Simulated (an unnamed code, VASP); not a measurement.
# Hg in VASP and in the unnamed code

```
Hg
1.0
     5.46790    0.00000    0.00000
    -2.73395    4.73534    0.00000
     0.00000    0.00000   17.58748
Hg
4
Direct
  0.00000 0.00000 0.00000
  0.00000 0.00000 0.50000
  0.33333 0.66667 0.25000
  0.66667 0.33333 0.75000
```

Alike in both runs: task single point; functional revPBE; k mesh 8 × 8 × 2; occupations fermi-dirac, width 0.1 eV; no spin polarisation.

|  | VASP | unnamed code |
| --- | --- | --- |
| version | VASP 6.6.1 | unnamed code |
| potentials or method | VASP PAW PBE potentials, release 64 (Hg) | plane waves (420 eV) with PAW, scalar-relativistic |
| plane-wave cutoff (eV) | 520 | 420 |
| valence electrons in the cell | 48 | 80 |

```csv
,VASP,unnamed code,unnamed code less VASP
pressure (GPa),0.0,0.0,+0.02
```

VASP's potentials were made for PBE, not for revPBE. VASP's potentials hold 48 valence electrons a cell and the unnamed code's 80, so a difference there can come from the potentials and not from the codes.

Spin-orbit coupling is off throughout.

How long it took:

- unnamed code: 8 s of wall time on 2 threads of an Arm Neoverse V1.

Each time is that of a single run on a shared host, so it is rough. A run may also have computed things that aren't shown. The unnamed code was a development build. These times show the scale of the cost.
